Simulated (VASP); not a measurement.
Here is a VASP 6.6.1 calculation.

File INCAR:

```
  ALGO = Normal
  EDIFF = 1E-6
  ENCUT = 520
  GGA = PE
  ISIF = 2
  ISMEAR = 0
  LASPH = T
  LCHARG = F
  LREAL = F
  LWAVE = F
  NBANDS = 41
  NELM = 100
  PREC = Accurate
  SIGMA = 0.02
```

The input KPOINTS:

```
k-points
0
Gamma
  6 6 4
```

Contents of POSCAR:

```
MgCd3Se4
1.0
    4.2225014530      0.0000000000      0.0000000000
    0.0000000000      4.2225014530      0.0000000000
    0.0000000000      0.0000000000     11.8406688766
Mg Cd Se
1 3 4
Direct
    0.5000000000      0.5000000000      0.5000000000
    0.0000000000      0.0000000000      0.7439072975
    0.5000000000      0.5000000000      0.0000000000
    0.0000000000      0.0000000000      0.2560927025
    0.5000000000      0.0000000000      0.1279874737
    0.0000000000      0.5000000000      0.3845663103
    0.5000000000      0.0000000000      0.6154336897
    0.0000000000      0.5000000000      0.8720125263
```

Potentials or basis: VASP PAW PBE potentials, release 64 (Mg, Cd, Se).

Launch:

```console
$ cat potpaw_PBE.64/Mg/POTCAR potpaw_PBE.64/Cd/POTCAR potpaw_PBE.64/Se/POTCAR > POTCAR
$ mpirun -np 1 vasp_std > vasp.out
```

**Question.** Predict the pressure.

**Answer.** 5.5 GPa.

**Question.** Estimate the largest force.

**Answer.** 0.040 eV/Å.

**Question.** Predict the band gap on the k mesh.

**Answer.** 1.15 eV.

Forces on the atoms (eV/Å):
```
Mg   0.000  0.000  0.000
Cd   0.000  0.000  0.002
Cd   0.000  0.000  0.000
Cd   0.000  0.000 -0.002
Se   0.000  0.000  0.000
Se   0.000  0.000  0.040
Se   0.000  0.000 -0.040
Se   0.000  0.000  0.000
```

Caveat: the cell stands under pressure. A k mesh can miss the band edges.

The PBE single point behind this (8 atoms in its input) needed 3 min (wall time) on one MPI rank of Intel Xeon Platinum 8375C (Ice Lake). The host was shared with other jobs.
